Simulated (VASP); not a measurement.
# CsPbCl3 (C2) in VASP: further runs, part 2 of 2

VASP 6.6.1. Earlier steps stand in the parts before.

## 4. Single point, PBEsol (strain -0.0500 x Voigt [0, 0, 0, 1, 0, 0])

Input file INCAR:

```
SYSTEM = CsPbCl3
ALGO = Normal
EDIFF = 1E-7
ENCUT = 520
GGA = PS
ISIF = 2
ISMEAR = 0
LASPH = .TRUE.
LCHARG = .FALSE.
LREAL = .FALSE.
LWAVE = .FALSE.
NBANDS = 30
NELM = 60
PREC = Accurate
SIGMA = 0.05
```

Input file KPOINTS:

```
k-points
0
G
  6 6 6
  0 0 0
```

Input file POSCAR:

```
CsPbCl3
1.0
    3.9732055433      2.2128364115      3.1864468556
   -3.9732055433      2.2128364115      3.1864468556
    0.0000000000     -4.6689574584      3.3584917024
Cs Pb Cl
1 1 3
Direct
    0.5000000000      0.5000000000      0.5000000000
    0.0000000000      0.0000000000      0.0000000000
    0.5000000000      0.0001652038      0.9998347962
    0.0001652038      0.9998347962      0.5000000000
    0.9998347962      0.5000000000      0.0001652038
```

Potentials or basis: VASP PAW PBE potentials, release 64 (Cs_sv, Pb_d, Cl).

Started as:

```bash
$ cat potpaw_PBE.64/Cs_sv/POTCAR potpaw_PBE.64/Pb_d/POTCAR potpaw_PBE.64/Cl/POTCAR > POTCAR
$ mpirun -np 1 vasp_std > vasp.out
```

OUTCAR:

```text
SYSTEM = CsPbCl3
   EDIFF = 1E-7
   ENCUT = 520
   GGA = PS
   ISIF = 2
   ISMEAR = 0
   LASPH = .TRUE.
   LREAL = .FALSE.
   NELM = 60
   PREC = Accurate

 ion  position               nearest neighbor table
   1  0.500  0.500  0.500-
   2  0.000  0.000  0.000-   3 2.78   5 2.78   5 2.78   3 2.78   4 2.88   4 2.88
   3  0.500  0.000  1.000-   2 2.78   2 2.78
   4  0.000  1.000  0.500-   2 2.88   2 2.88
   5  1.000  0.500  0.000-   2 2.78   2 2.78

  LATTYP: Found a base centered monoclinic cell.
 ALAT       =     7.7588887214
 B/A-ratio  =     1.0241687144
 C/A-ratio  =     0.7412662647
 COS(beta)  =    -0.0165835506

  Lattice vectors:

 A1 = (  -3.9732055433,  -2.2128364115,  -3.1864468556)
 A2 = (   3.9732055433,  -2.2128364115,  -3.1864468556)
 A3 = (   0.0000000000,  -4.6689574584,   3.3584917024)

Analysis of symmetry for initial positions (statically):
=====================================================================
 Subroutine PRICEL returns:
 Original cell was already a primitive cell.

 Routine SETGRP: Setting up the symmetry group for a
 base centered monoclinic supercell.

 Subroutine GETGRP returns: Found  2 space group operations
 (whereof  2 operations were pure point group operations)
 out of a pool of  4 trial point group operations.

The static configuration has the point symmetry C_2 .

Analysis of symmetry for dynamics (positions and initial velocities):
=====================================================================
 Subroutine PRICEL returns:
 Original cell was already a primitive cell.

 Routine SETGRP: Setting up the symmetry group for a
 base centered monoclinic supercell.

 Subroutine GETGRP returns: Found  2 space group operations
 (whereof  2 operations were pure point group operations)
 out of a pool of  4 trial point group operations.

The dynamic configuration has the point symmetry C_2 .

 Subroutine INISYM returns: Found  2 space group operations
 (whereof  2 operations are pure point group operations),
 and found     1 'primitive' translations

----------------------------------------------------------------------------------------

                                     Primitive cell

  volume of cell :     177.2779

  direct lattice vectors                    reciprocal lattice vectors
     3.973205543  2.212836412  3.186446856     0.125842974  0.075271527  0.104642079
    -3.973205543  2.212836412  3.186446856    -0.125842974  0.075271527  0.104642079
     0.000000000 -4.668957458  3.358491702     0.000000000 -0.142831212  0.099189511

  length of vectors
     5.553057792  5.553057792  5.751402461     0.180145001  0.180145001  0.173894549

  position of ions in fractional coordinates (direct lattice)
     0.500000000  0.500000000  0.500000000
     0.000000000  0.000000000  0.000000000
     0.500000000  0.000165204  0.999834796
     0.000165204  0.999834796  0.500000000
     0.999834796  0.500000000  0.000165204

  ion indices of the primitive-cell ions
   primitive index   ion index
                 1           1
                 2           2
                 3           3
                 4           4
                 5           5

[... 29 lines left out ...]
  0.166667  0.000000  0.000000      4.000000
  0.333333 -0.000000  0.000000      4.000000
  0.500000  0.000000  0.000000      2.000000
  0.166667  0.166667  0.000000      2.000000
  0.333333  0.166667  0.000000      4.000000
[... 16 lines left out ...]
 -0.333333  0.166667  0.166667      4.000000
 -0.166667  0.166667  0.166667      4.000000
 [... further k-points ...]
   k-points           NKPTS =     68   k-points in BZ     NKDIM =     68   number of bands    NBANDS=     30
   number of dos      NEDOS =    301   number of ions     NIONS =      5
   total plane-waves  NPLWV =  84672
   dimension x,y,z NGX =    42 NGY =   42 NGZ =   48
   dimension x,y,z NGXF=    84 NGYF=   84 NGZF=   96
   ions per type =               1   1   3
   NGX,Y,Z   is equivalent  to a cutoff of  12.57, 12.57, 13.87 a.u.
   NGXF,Y,Z  is equivalent  to a cutoff of  25.15, 25.15, 27.75 a.u.
 SYSTEM =  CsPbCl3
   PREC   = accura    normal or accurate (medium, high low for compatibility)
   ISTART =      0    job   : 0-new  1-cont  2-samecut
   ICHARG =      2    charge: 1-file 2-atom 10-const
   ISPIN  =      1    spin polarized calculation?
   LNONCOLLINEAR =      F non collinear calculations
   LSORBIT =      F    spin-orbit coupling
   LASPH  =      T    aspherical Exc in radial PAW
   ENCUT  =  520.0 eV  38.22 Ry    6.18 a.u.  10.33 10.33 10.69*2*pi/ulx,y,z
   NELM   =     60;   NELMIN=  2; NELMDL= -5     # of ELM steps
   EDIFF  = 0.1E-06   stopping-criterion for ELM
   LREAL  =      F    real-space projection
   EDIFFG = 0.1E-05   stopping-criterion for IOM
   NSW    =      0    number of steps for IOM
   IBRION =     -1    ionic relax: 0-MD 1-quasi-New 2-CG
   NFREE  =      0    steps in history (QN), initial steepest desc. (CG)
   ISIF   =      2    stress and relaxation
   ISYM   =      2    0-nonsym 1-usesym 2-fastsym
   POTIM  = 0.5000    time-step for ionic-motion
   TEBEG  =    0.0;   TEEND  =   0.0 temperature during run
   PSTRESS=    0.0 pullay stress
   NELECT =      44.0000    total number of electrons
   NUPDOWN=      -1.0000    fix difference up-down
   EMIN   =  10.00;   EMAX   =-10.00  energy-range for DOS
   EFERMI =   0.00;   METHOD = LEGACY
   ISMEAR =     0;   SIGMA  =   0.05  broadening in eV -4-tet -1-fermi 0-gaus
   EFERMI_NEDOS =   21; number of points for ismear=-14 and -15
   IALGO  =     38    algorithm
   IMIX   =      4    mixing-type and parameters
     AMIX     =   0.40;   BMIX     =  1.00
     AMIX_MAG =   1.60;   BMIX_MAG =  1.00
  volume/ion in A,a.u.               =      35.46       239.27
  Fermi-wavevector in a.u.,A,eV,Ry     =   1.028823  1.944194 14.401464  1.058478
  Thomas-Fermi vector in A             =   2.162840
   LORBIT       =      0    0 simple, 1 ext, 2 COOP (PROOUT), +10 PAW based schemes
   GGA     = PS    functional components
   LHFCALC =     F    Hartree Fock is set to
   AEXX    =    0.0000 exact exchange contribution
   IVDW    =     0    specifies the selected vdW correction
   LEPSILON=     F    determine dielectric tensor
   LRPA    =     F    only Hartree local field effects (RPA)
 non-spin polarized calculation
 Gauss-broadening in eV      SIGMA  =   0.05
  energy-cutoff  :      520.00
  volume of cell :      177.28
 maximum number of plane-waves:      4791
 NGX is ok and might be reduce to    42

 number of electron      43.9999995 magnetization

 Free energy of the ion-electron system (eV)
  ---------------------------------------------------
  ext. energy  EPLUGINS =         0.00000000
  ---------------------------------------------------
  free energy    TOTEN  =       -18.35738495 eV

  energy without entropy =      -18.35738495  energy(sigma->0) =      -18.35738495

 E-fermi :   1.8548     XC(G=0):  -7.9781

 val. band max:        1.6411068654   @ k =   0.5000   0.5000   0.5000
 cond. band min:       3.2900754614   @ k =   0.5000   0.5000   0.5000
 fundamental gap:      1.6489685960
 Fermi energy:         1.8547633205

 k-point     1 :       0.0000    0.0000    0.0000
  band No.  band energies     occupation
      1     -19.6829      2.00000
      2     -15.1491      2.00000
      3     -15.0895      2.00000
      4     -14.8751      2.00000
      5     -14.8681      2.00000
      6     -14.8607      2.00000
[... 781 lines left out ...]
     29       7.3742      0.00000
     30       7.4267      0.00000

 [... further k-points ...]

------------------------ aborting loop because EDIFF is reached ----------------------------------------

  FORCE on cell =-STRESS in cart. coord.  units (eV):
  Direction    XX          YY          ZZ          XY          YZ          ZX
  --------------------------------------------------------------------------------------
  -------------------------------------------------------------------------------------
  Total        0.5660701     -0.4481634      0.0474124      0.0000000      0.9693687      0.0000000
  in kB        5.1159489     -4.0503486      0.4284973      0.0000000      8.7608248      0.0000000
  external PRESSURE =       0.4980325 kB  Pullay stress =       0.0000000 kB

 VOLUME and BASIS-vectors are now :
 -----------------------------------------------------------------------------
  energy-cutoff  :      520.00
  volume of cell :      177.28
      direct lattice vectors                 reciprocal lattice vectors
     3.973205543  2.212836412  3.186446856     0.125842974  0.075271527  0.104642079
    -3.973205543  2.212836412  3.186446856    -0.125842974  0.075271527  0.104642079
     0.000000000 -4.668957458  3.358491702     0.000000000 -0.142831212  0.099189511

 POSITION                                       TOTAL-FORCE (eV/Angst)
 -----------------------------------------------------------------------------------
      0.00000     -0.12164      4.86569        -0.000026     -0.000000      0.000000
      0.00000      0.00000      0.00000         0.000230     -0.000000      0.000000
      1.98595     -3.56140      4.95169        -0.000005      0.000063     -0.000095
     -3.97189     -0.12164      4.86569        -0.000195     -0.000000      0.000000
      1.98595      3.31812      4.77970        -0.000005     -0.000063      0.000095
 -----------------------------------------------------------------------------------
    total drift:                                0.000002     -0.000000      0.000000

  FREE ENERGIE OF THE ION-ELECTRON SYSTEM (eV)
  ---------------------------------------------------
  free  energy   TOTEN  =       -18.3573849539 eV

  energy  without entropy=      -18.3573849539  energy(sigma->0) =      -18.35738495
```

OSZICAR:

```text
N       E                     dE             d eps       ncg     rms          rms(c)
DAV:   1     0.407254560857E+03    0.40725E+03   -0.18780E+04  4080   0.131E+03
DAV:   2     0.311307232454E+02   -0.37612E+03   -0.35900E+03  4786   0.315E+02
DAV:   3    -0.171903563842E+02   -0.48321E+02   -0.47898E+02  5144   0.123E+02
DAV:   4    -0.190025222031E+02   -0.18122E+01   -0.18062E+01  5358   0.297E+01
DAV:   5    -0.190660436932E+02   -0.63521E-01   -0.63502E-01  5228   0.484E+00    0.537E+00
DAV:   6    -0.183828261427E+02    0.68322E+00   -0.12174E+00  5922   0.123E+01    0.335E+00
DAV:   7    -0.183489656608E+02    0.33860E-01   -0.49199E-01  6138   0.423E+00    0.162E+00
DAV:   8    -0.183579363728E+02   -0.89707E-02   -0.67670E-02  5880   0.205E+00    0.250E-01
DAV:   9    -0.183568760836E+02    0.10603E-02   -0.13596E-02  6422   0.950E-01    0.123E-01
DAV:  10    -0.183573152705E+02   -0.43919E-03   -0.15155E-03  5294   0.259E-01    0.437E-02
DAV:  11    -0.183573810077E+02   -0.65737E-04   -0.14911E-04  5354   0.819E-02    0.979E-03
DAV:  12    -0.183573847703E+02   -0.37626E-05   -0.24934E-05  5526   0.561E-02    0.375E-03
DAV:  13    -0.183573848755E+02   -0.10522E-06   -0.20088E-06  5666   0.998E-03    0.212E-03
DAV:  14    -0.183573849539E+02   -0.78389E-07   -0.51580E-07  5048   0.774E-03
   1 F= -.18357385E+02 E0= -.18357385E+02  d E =-.153421E-11
```

Wall time 5.4 min (1 thread of Intel Xeon 8481C, shared host); peak memory 0.49 GiB.

What came out:

```yaml
Free_energy: -18.3574 eV
Pressure: 0.0 GPa
Band_gap_on_the_k_mesh: 1.65 eV
```

Levels at points of the mesh, in eV from the valence-band top:
| k point | band 20 | band 21 | band 22 | band 23 | band 24 | band 25 |
| --- | --- | --- | --- | --- | --- | --- |
| (0.00, 0.00, 0.00) | -2.50 | -2.48 | -2.45 | 3.23 | 4.19 | 4.28 |
| (0.50, 0.00, 0.00) | -2.63 | -2.56 | -1.60 | 2.98 | 4.64 | 4.92 |
| (0.50, 0.50, 0.00) | -2.73 | -2.16 | -0.67 | 2.40 | 2.48 | 4.47 |
| (0.00, 0.00, 0.50) | -2.62 | -2.56 | -1.83 | 2.83 | 4.55 | 5.03 |
| (0.50, 0.00, 0.50) | -2.72 | -2.19 | -0.88 | 2.28 | 2.55 | 5.02 |
| (0.50, 0.50, 0.50) | -2.17 | -2.15 | 0.00 | 1.65 | 1.86 | 1.96 |

Caveat: the cell differs from its parent crystal (strain -0.0500 x Voigt [0, 0, 0, 1, 0, 0]); the PAW data sets were made with another functional, which shifts forces and pressure a little; spin-orbit coupling is left out, which moves the levels of the heavy elements.

## 5. Summary

```csv
cell,gap on the mesh (eV),pressure (GPa)
"a = 5.521, b = 5.521, c = 5.818 Å, angles 89.0, 89.0, 92.1°, 5 atoms",1.55,0.1
"a = 5.719, b = 5.719, c = 5.421 Å, angles 91.0, 91.0, 88.0°, 5 atoms",1.59,0.2
"a = 5.553, b = 5.553, c = 5.751 Å, angles 89.3, 89.3, 91.4°, 5 atoms",1.65,0.0
```

Alike in all rows: task single point; level PBEsol; potentials or basis VASP PAW PBE potentials, release 64 (Cs_sv, Pb_d, Cl); no spin polarisation; k mesh 6 × 6 × 6; cutoff (eV) 520; smearing gaussian 0.05 eV.

Caveats: the PAW data sets were made with another functional, which shifts forces and pressure a little; spin-orbit coupling is left out, which moves the levels of the heavy elements.

Total energies depend on the potentials used, so only differences within one code and one set of settings carry meaning.
